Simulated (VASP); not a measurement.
# Co (Fm-3m) in VASP: a series of runs

Runs on Co. Level: BLYP. Tasks: single point.

All numbers are computed with VASP 6.6.1; they aren't measurements. Logs are shortened: lines on timing, memory, paths and dates and some standing lists are left out, and cuts for length are marked.

## Step 1: The cell of the first run

The structure is cubic, space group Fm-3m (No. 225). Conventional cell: a = 3.462 Å, b = 3.462 Å, c = 3.462 Å, α = 90.00°, β = 90.00°, γ = 90.00°. Co (site symmetry m-3m) has 12 Co at 2.45 Å within 3.2 Å.

This isn't the form of Co at room conditions, which is hcp.

## Step 2: Single point, BLYP (10.37 Å³/atom)

The input, INCAR:

```
PREC = Accurate
ENCUT = 600
EDIFF = 1E-6
ISMEAR = -1
SIGMA = 0.1
LREAL = F
LASPH = T
NELM = 120
ALGO = Normal
ISIF = 2
LWAVE = F
LCHARG = F
GGA = B5
ALDAX = 1.0
AGGAX = 1.0
AGGAC = 1.0
ALDAC = 0.0
NBANDS = 10
GGA_COMPAT = F
```

The input, KPOINTS:

```
Automatic mesh
0
Gamma
  17 17 17
```

The input, POSCAR:

```
Co
1.0
    0.0000000000      1.7307561942      1.7307561942
    1.7307561942      0.0000000000      1.7307561942
    1.7307561942      1.7307561942      0.0000000000
Co
1
Direct
    0.0000000000      0.0000000000      0.0000000000
```

Potentials or basis: VASP PAW PBE potentials, release 64 (Co).

Run with:

```console
cat potpaw_PBE.64/Co/POTCAR > POTCAR
mpirun -np 1 vasp_std > vasp.out
```

OUTCAR:

```text
PREC = Accurate
   ENCUT = 600
   EDIFF = 1E-6
   ISMEAR = -1
   LREAL = F
   LASPH = T
   NELM = 120
   ISIF = 2
   GGA = B5

 ion  position               nearest neighbor table
   1  0.000  0.000  0.000-

  LATTYP: Found a face centered cubic cell.
 ALAT       =     3.4615123884

  Lattice vectors:

 A1 = (   0.0000000000,   1.7307561942,   1.7307561942)
 A2 = (   1.7307561942,   0.0000000000,   1.7307561942)
 A3 = (   1.7307561942,   1.7307561942,   0.0000000000)

Analysis of symmetry for initial positions (statically):
=====================================================================
 Subroutine PRICEL returns:
 Original cell was already a primitive cell.

 Routine SETGRP: Setting up the symmetry group for a
 face centered cubic supercell.

 Subroutine GETGRP returns: Found 48 space group operations
 (whereof 48 operations were pure point group operations)
 out of a pool of 48 trial point group operations.

The static configuration has the point symmetry O_h .

Analysis of symmetry for dynamics (positions and initial velocities):
=====================================================================
 Subroutine PRICEL returns:
 Original cell was already a primitive cell.

 Routine SETGRP: Setting up the symmetry group for a
 face centered cubic supercell.

 Subroutine GETGRP returns: Found 48 space group operations
 (whereof 48 operations were pure point group operations)
 out of a pool of 48 trial point group operations.

The dynamic configuration has the point symmetry O_h .

 Subroutine INISYM returns: Found 48 space group operations
 (whereof 48 operations are pure point group operations),
 and found     1 'primitive' translations

----------------------------------------------------------------------------------------

                                     Primitive cell

  volume of cell :      10.3690

  direct lattice vectors                    reciprocal lattice vectors
     0.000000000  1.730756194  1.730756194    -0.288891065  0.288891065  0.288891065
     1.730756194  0.000000000  1.730756194     0.288891065 -0.288891065  0.288891065
     1.730756194  1.730756194  0.000000000     0.288891065  0.288891065 -0.288891065

  length of vectors
     2.447658883  2.447658883  2.447658883     0.500374002  0.500374002  0.500374002

  position of ions in fractional coordinates (direct lattice)
     0.000000000  0.000000000  0.000000000

  ion indices of the primitive-cell ions
   primitive index   ion index
                 1           1

----------------------------------------------------------------------------------------

 KPOINTS: Automatic mesh

Automatic generation of k-mesh.
 Grid dimensions read from file:
 generate k-points for:   17   17   17

 Generating k-lattice:

  Cartesian coordinates                     Fractional coordinates (reciprocal lattice)
    -0.016993592  0.016993592  0.016993592     0.058823529  0.000000000  0.000000000
     0.016993592 -0.016993592  0.016993592     0.000000000  0.058823529  0.000000000
     0.016993592  0.016993592 -0.016993592     0.000000000  0.000000000  0.058823529

  Length of vectors
     0.029433765  0.029433765  0.029433765

  Shift w.r.t. Gamma in fractional coordinates (k-lattice)
     0.000000000  0.000000000  0.000000000

 Subroutine IBZKPT returns following result:
 ===========================================

 Found    165 irreducible k-points:

 Following reciprocal coordinates:
            Coordinates               Weight
  0.000000  0.000000  0.000000      1.000000
  0.058824  0.000000  0.000000      8.000000
  0.117647  0.000000  0.000000      8.000000
  0.176471  0.000000  0.000000      8.000000
  0.235294  0.000000  0.000000      8.000000
  0.294118  0.000000  0.000000      8.000000
[... 16 lines left out ...]
 -0.176471  0.058824  0.000000     24.000000
 -0.117647  0.058824  0.000000     24.000000
 [... further k-points ...]
   k-points           NKPTS =    165   k-points in BZ     NKDIM =    165   number of bands    NBANDS=     10
   number of dos      NEDOS =    301   number of ions     NIONS =      1
   total plane-waves  NPLWV =   8000
   dimension x,y,z NGX =    20 NGY =   20 NGZ =   20
   dimension x,y,z NGXF=    40 NGYF=   40 NGZF=   40
   ions per type =               1
   NGX,Y,Z   is equivalent  to a cutoff of  13.58, 13.58, 13.58 a.u.
   NGXF,Y,Z  is equivalent  to a cutoff of  27.17, 27.17, 27.17 a.u.
 SYSTEM =  unknown system
   PREC   = accura    normal or accurate (medium, high low for compatibility)
   ISTART =      0    job   : 0-new  1-cont  2-samecut
   ICHARG =      2    charge: 1-file 2-atom 10-const
   ISPIN  =      1    spin polarized calculation?
   LNONCOLLINEAR =      F non collinear calculations
   LSORBIT =      F    spin-orbit coupling
   LASPH  =      T    aspherical Exc in radial PAW
   ENCUT  =  600.0 eV  44.10 Ry    6.64 a.u.   4.89  4.89  4.89*2*pi/ulx,y,z
   NELM   =    120;   NELMIN=  2; NELMDL= -5     # of ELM steps
   EDIFF  = 0.1E-05   stopping-criterion for ELM
   LREAL  =      F    real-space projection
   EDIFFG = 0.1E-04   stopping-criterion for IOM
   NSW    =      0    number of steps for IOM
   IBRION =     -1    ionic relax: 0-MD 1-quasi-New 2-CG
   NFREE  =      0    steps in history (QN), initial steepest desc. (CG)
   ISIF   =      2    stress and relaxation
   ISYM   =      2    0-nonsym 1-usesym 2-fastsym
   POTIM  = 0.5000    time-step for ionic-motion
   TEBEG  =    0.0;   TEEND  =   0.0 temperature during run
   PSTRESS=    0.0 pullay stress
   NELECT =       9.0000    total number of electrons
   NUPDOWN=      -1.0000    fix difference up-down
   EMIN   =  10.00;   EMAX   =-10.00  energy-range for DOS
   EFERMI =   0.00;   METHOD = LEGACY
   ISMEAR =    -1;   SIGMA  =   0.10  broadening in eV -4-tet -1-fermi 0-gaus
   EFERMI_NEDOS =   21; number of points for ismear=-14 and -15
   IALGO  =     38    algorithm
   IMIX   =      4    mixing-type and parameters
     AMIX     =   0.40;   BMIX     =  1.00
     AMIX_MAG =   1.60;   BMIX_MAG =  1.00
  volume/ion in A,a.u.               =      10.37        69.97
  Fermi-wavevector in a.u.,A,eV,Ry     =   1.561624  2.951041 33.180108  2.438669
  Thomas-Fermi vector in A             =   2.664662
   LORBIT       =      0    0 simple, 1 ext, 2 COOP (PROOUT), +10 PAW based schemes
   GGA     = B5    functional components
   LHFCALC =     F    Hartree Fock is set to
   AEXX    =    0.0000 exact exchange contribution
   IVDW    =     0    specifies the selected vdW correction
   LEPSILON=     F    determine dielectric tensor
   LRPA    =     F    only Hartree local field effects (RPA)
 non-spin polarized calculation
  energy-cutoff  :      600.00
  volume of cell :       10.37
 maximum number of plane-waves:       357
   NGX =  9   NGY =  9   NGZ =  9

 number of electron       9.0000000 magnetization

 Free energy of the ion-electron system (eV)
  ---------------------------------------------------
  ext. energy  EPLUGINS =         0.00000000
  ---------------------------------------------------
  free energy    TOTEN  =        -5.88543340 eV

  energy without entropy =       -5.80924844  energy(sigma->0) =       -5.84734092

 E-fermi :  11.2718     XC(G=0): -13.0815

 val. band max:       11.2668006051   @ k =   0.4118   0.2353   0.0588
 cond. band min:      11.2775478436   @ k =   0.4706   0.0000   0.0000
 fundamental gap:      0.0107472386
 Fermi energy:        11.2717923047

 k-point     1 :       0.0000    0.0000    0.0000
  band No.  band energies     occupation
      1       2.3924      2.00000
      2       9.3714      2.00000
      3       9.3714      2.00000
      4       9.3714      2.00000
      5      10.6874      1.99422
      6      10.6874      1.99422
      7      35.0768      0.00000
      8      39.8043      0.00000
      9      39.8043      0.00000
     10      39.8043      0.00000

 k-point     2 :       0.0588    0.0000    0.0000
  band No.  band energies     occupation
      1       2.5356      2.00000
      2       9.3258      2.00000
      3       9.4088      2.00000
      4       9.4088      2.00000
      5      10.6705      1.99512
      6      10.6705      1.99512
      7      34.8345      0.00000
      8      38.1705      0.00000
      9      39.5956      0.00000
     10      39.5956      0.00000

 k-point     3 :       0.1176    0.0000    0.0000
  band No.  band energies     occupation
      1       2.9564      2.00000
      2       9.2045      2.00000
      3       9.5038      2.00000
      4       9.5038      2.00000
      5      10.6372      1.99650
      6      10.6372      1.99650
      7      33.3743      0.00000
      8      36.5970      0.00000
      9      39.1482      0.00000
     10      39.1482      0.00000

 k-point     4 :       0.1765    0.0000    0.0000
  band No.  band energies     occupation
      1       3.6248      2.00000
      2       9.0531      2.00000
      3       9.5994      2.00000
      4       9.5994      2.00000
      5      10.6435      1.99627
      6      10.6435      1.99627
      7      30.6674      0.00000
      8      36.0643      0.00000
      9      38.6777      0.00000
     10      38.6777      0.00000
[... 222 lines left out ...]
 k-point    22 :      -0.2353    0.0588    0.0000
  band No.  band energies     occupation
      1       4.8863      2.00000
      2       8.8825      2.00000
      3       9.5872      2.00000
      4       9.6630      2.00000
      5      10.6343      1.99660
      6      11.0721      1.76103
      7      26.8869      0.00000
      8      34.0150      0.00000
      9      37.5007      0.00000
     10      40.2502      0.00000

 k-point    23 :      -0.1765    0.0588    0.0000
  band No.  band energies     occupation
      1       4.0092      2.00000
      2       8.9494      2.00000
      3       9.6286      2.00000
      4       9.6736      2.00000
      5      10.4888      1.99921
      6      10.8525      1.97023
      7      29.7858      0.00000
      8      34.4790      0.00000
      9      38.0982      0.00000
     10      40.4523      0.00000

 k-point    24 :      -0.1176    0.0588    0.0000
  band No.  band energies     occupation
      1       3.2756      2.00000
      2       9.0995      2.00000
      3       9.5752      2.00000
      4       9.5800      2.00000
      5      10.5048      1.99907
      6      10.7419      1.99006
      7      32.6012      0.00000
      8      35.1270      0.00000
      9      38.3595      0.00000
     10      40.5686      0.00000

 [... further k-points ...]

------------------------ aborting loop because EDIFF is reached ----------------------------------------

  FORCE on cell =-STRESS in cart. coord.  units (eV):
  Direction    XX          YY          ZZ          XY          YZ          ZX
  --------------------------------------------------------------------------------------
  -------------------------------------------------------------------------------------
  Total        0.6150370      0.6150370      0.6150370     -0.0000000      0.0000000      0.0000000
  in kB       95.0329421     95.0329421     95.0329421     -0.0000000      0.0000000      0.0000000
  external PRESSURE =      95.0329421 kB  Pullay stress =       0.0000000 kB

 VOLUME and BASIS-vectors are now :
 -----------------------------------------------------------------------------
  energy-cutoff  :      600.00
  volume of cell :       10.37
      direct lattice vectors                 reciprocal lattice vectors
     0.000000000  1.730756194  1.730756194    -0.288891065  0.288891065  0.288891065
     1.730756194  0.000000000  1.730756194     0.288891065 -0.288891065  0.288891065
     1.730756194  1.730756194  0.000000000     0.288891065  0.288891065 -0.288891065

 POSITION                                       TOTAL-FORCE (eV/Angst)
 -----------------------------------------------------------------------------------
      0.00000      0.00000      0.00000         0.000000      0.000000      0.000000
 -----------------------------------------------------------------------------------
    total drift:                                0.000000      0.000000      0.000000

  FREE ENERGIE OF THE ION-ELECTRON SYSTEM (eV)
  ---------------------------------------------------
  free  energy   TOTEN  =        -5.8854333987 eV

  energy  without entropy=       -5.8092484430  energy(sigma->0) =       -5.84734092
```

Wall time 16 s (1 thread of Intel Xeon Platinum 8488C (Sapphire Rapids), shared host); peak memory 0.14 GiB.

Results:

| Item | Value |
| --- | --- |
| Free energy | -5.8854 eV |
| Pressure | 9.5 GPa |
| Band gap on the k mesh | zero (an odd number of electrons rules out a gap without spin polarisation) |

Caveat: the cell stands under pressure; the PAW data sets were made with another functional, which shifts forces and pressure a little; the run has no spin polarisation. Spin polarisation is off, so any magnetic state and its effect on volume and gap are missing.

## Step 3: Single point, BLYP (10.80 Å³/atom)

This run uses another cell than the first one, of 10.80 Å³/atom.

The input, INCAR:

```
SYSTEM = Co
AGGAC    = 1.0          
AGGAX    = 1.0          
ALDAC    = 0.0          
ALDAX    = 1.0          
ALGO     = Normal         ! electronic algorithm
EDIFF    = 1E-6           ! SCF threshold, eV
ENCUT    = 600            ! plane-wave cutoff, eV
GGA      = B5             ! functional
GGA_COMPAT= .FALSE.      
ISIF     = 2              ! what is computed and relaxed
ISMEAR   = -1             ! smearing method
LASPH    = .TRUE.         ! aspherical terms in the spheres
LCHARG   = .TRUE.         ! write CHGCAR
LELF     = .TRUE.         ! ELF
LREAL    = .FALSE.        ! projectors in reciprocal space
LVHAR    = .TRUE.       
LWAVE    = .FALSE.        ! write WAVECAR
NBANDS   = 10             ! bands
NELM     = 120            ! most SCF steps
PREC     = Accurate       ! precision mode
SIGMA    = 0.1            ! smearing width, eV
```

The input, KPOINTS:

```
k-points
0
G
  17 17 17
  0 0 0
```

The input, POSCAR:

```
Co
1.0
    0.0000000000      1.7544681297      1.7544681297
    1.7544681297      0.0000000000      1.7544681297
    1.7544681297      1.7544681297      0.0000000000
Co
1
Direct
    0.0000000000      0.0000000000      0.0000000000
```

Potentials or basis: VASP PAW PBE potentials, release 64 (Co).

Run with:

```console
cat potpaw_PBE.64/Co/POTCAR > POTCAR
mpirun -np 1 vasp_std > vasp.out
```

OUTCAR:

```text
SYSTEM = Co
   EDIFF = 1E-6
   ENCUT = 600
   GGA = B5
   ISIF = 2
   ISMEAR = -1
   LASPH = .TRUE.
   LREAL = .FALSE.
   NELM = 120
   PREC = Accurate

 ion  position               nearest neighbor table
   1  0.000  0.000  0.000-

  LATTYP: Found a face centered cubic cell.
 ALAT       =     3.5089362594

  Lattice vectors:

 A1 = (   0.0000000000,   1.7544681297,   1.7544681297)
 A2 = (   1.7544681297,   0.0000000000,   1.7544681297)
[... 490 lines left out ...]
     10      39.2608      0.00000

 [... further k-points ...]

------------------------ aborting loop because EDIFF is reached ----------------------------------------

  FORCE on cell =-STRESS in cart. coord.  units (eV):
  Direction    XX          YY          ZZ          XY          YZ          ZX
  --------------------------------------------------------------------------------------
  -------------------------------------------------------------------------------------
  Total       -0.0144139     -0.0144139     -0.0144139      0.0000000      0.0000000     -0.0000000
  in kB       -2.1380951     -2.1380951     -2.1380951      0.0000000      0.0000000     -0.0000000
  external PRESSURE =      -2.1380951 kB  Pullay stress =       0.0000000 kB

 VOLUME and BASIS-vectors are now :
 -----------------------------------------------------------------------------
  energy-cutoff  :      600.00
  volume of cell :       10.80
      direct lattice vectors                 reciprocal lattice vectors
     0.000000000  1.754468130  1.754468130    -0.284986653  0.284986653  0.284986653
     1.754468130  0.000000000  1.754468130     0.284986653 -0.284986653  0.284986653
     1.754468130  1.754468130  0.000000000     0.284986653  0.284986653 -0.284986653

 POSITION                                       TOTAL-FORCE (eV/Angst)
 -----------------------------------------------------------------------------------
      0.00000      0.00000      0.00000         0.000000      0.000000      0.000000
 -----------------------------------------------------------------------------------
    total drift:                                0.000000      0.000000      0.000000

  FREE ENERGIE OF THE ION-ELECTRON SYSTEM (eV)
  ---------------------------------------------------
  free  energy   TOTEN  =        -5.8976860409 eV

  energy  without entropy=       -5.8166600064  energy(sigma->0) =       -5.85717302
```

OSZICAR:

```text
N       E                     dE             d eps       ncg     rms          rms(c)
DAV:   1     0.259730714848E+02    0.25973E+02   -0.44882E+03  3324   0.119E+03
DAV:   2    -0.618283005364E+01   -0.32156E+02   -0.30864E+02  3360   0.163E+02
DAV:   3    -0.698741385978E+01   -0.80458E+00   -0.80008E+00  3704   0.317E+01
DAV:   4    -0.699784392770E+01   -0.10430E-01   -0.10427E-01  3848   0.323E+00
DAV:   5    -0.699814478431E+01   -0.30086E-03   -0.30085E-03  3954   0.499E-01    0.936E+00
DAV:   6    -0.614350414511E+01    0.85464E+00   -0.13972E+01  3640   0.547E+01    0.366E+00
DAV:   7    -0.591441321966E+01    0.22909E+00   -0.18730E+00  3648   0.192E+01    0.116E+00
DAV:   8    -0.590015354253E+01    0.14260E-01   -0.18712E-02  4822   0.140E+00    0.398E-01
DAV:   9    -0.589767709854E+01    0.24764E-02   -0.29833E-03  4816   0.405E-01    0.733E-02
DAV:  10    -0.589768888813E+01   -0.11790E-04   -0.14672E-05  3578   0.443E-02    0.220E-02
DAV:  11    -0.589768582137E+01    0.30668E-05   -0.72860E-07  2446   0.875E-03    0.407E-03
DAV:  12    -0.589768604091E+01   -0.21954E-06   -0.71740E-08  1742   0.348E-03
   1 F= -.58976860E+01 E0= -.58571730E+01  d E =-.810260E-01
```

stdout:

```text
POSCAR found type information on POSCAR Co
 POSCAR found :  1 types and       1 ions
 scaLAPACK will be used
 -----------------------------------------------------------------------------
|                                                                             |
|                                                                             |
|     You enforced a specific xc type in the INCAR file but a different       |
|     I HOPE YOU KNOW WHAT YOU ARE DOING!                                     |
|                                                                             |
 -----------------------------------------------------------------------------

 LDA part: xc-table for (Slater(with rela. corr.)+VWN5), standard interpolation
 POSCAR, INCAR and KPOINTS ok, starting setup
 FFT: planning ... GRIDC
 FFT: planning ... GRID_SOFT
 FFT: planning ... GRID
 WAVECAR not read
 entering main loop
```

It took 17 s on 1 thread of Intel Xeon Platinum 8488C (Sapphire Rapids), shared host; peak memory 0.14 GiB.

Results:

```yaml
Free_energy: -5.8977 eV
Pressure: -0.2 GPa
Band_gap_on_the_k_mesh: zero (an odd number of electrons rules out a gap without spin polarisation)
```

Caveat: the PAW data sets were made with another functional, which shifts forces and pressure a little; the run has no spin polarisation.

(Part 1 of 2 ends here.)
